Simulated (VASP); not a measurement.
**MgO (CsCl type): single point with r2SCAN**

Crystal: MgO (CsCl type).

```
Mg O
1.0
     2.16779    0.00000    0.00000
     0.00000    2.16779    0.00000
     0.00000    0.00000    2.16779
Mg O
1 1
Cartesian
  0.0000 0.0000 0.0000
  1.0839 1.0839 1.0839
```

| Quantity | Value |
| --- | --- |
| Program | VASP 6.6.1 |
| Task | single point |
| Functional | r2SCAN |
| Potentials or basis | VASP PAW PBE potentials, release 64 (Mg, O) |
| Cutoff | 660 eV |
| k mesh | 12 × 12 × 12 |
| Occupations | gaussian, width 0.01 eV |
| Spin | no spin polarisation |

The pressure is 290.6 GPa. The band gap on the k mesh is 8.17 eV.

Levels at points of the mesh, in eV from the valence-band top:
```csv
k point,band 1,band 2,band 3,band 4,band 5,band 6,band 7,band 8,band 9
"(0.00, 0.00, 0.00)",-24.98,-1.85,-1.85,-1.85,11.93,11.93,11.98,34.27,34.27
"(0.50, 0.00, 0.00)",-21.91,-11.17,-1.31,-1.31,15.25,18.94,19.12,21.45,26.80
"(0.50, 0.50, 0.00)",-20.07,-8.48,-8.48,0.00,8.17,20.29,21.75,21.75,25.19
"(0.50, 0.50, 0.50)",-17.38,-7.68,-7.68,-7.68,11.63,11.63,11.63,30.06,30.06
```

Wall time 30 s on 1 thread of Intel(R) Xeon(R) Platinum 8259CL CPU @ 2.50GHz (Skylake/Cascade Lake) (shared host), peak memory 0.13 GiB.

Caveat: the cell stands under pressure; the PAW data sets were made with another functional, which shifts forces and pressure a little. A k mesh can miss the band edges.
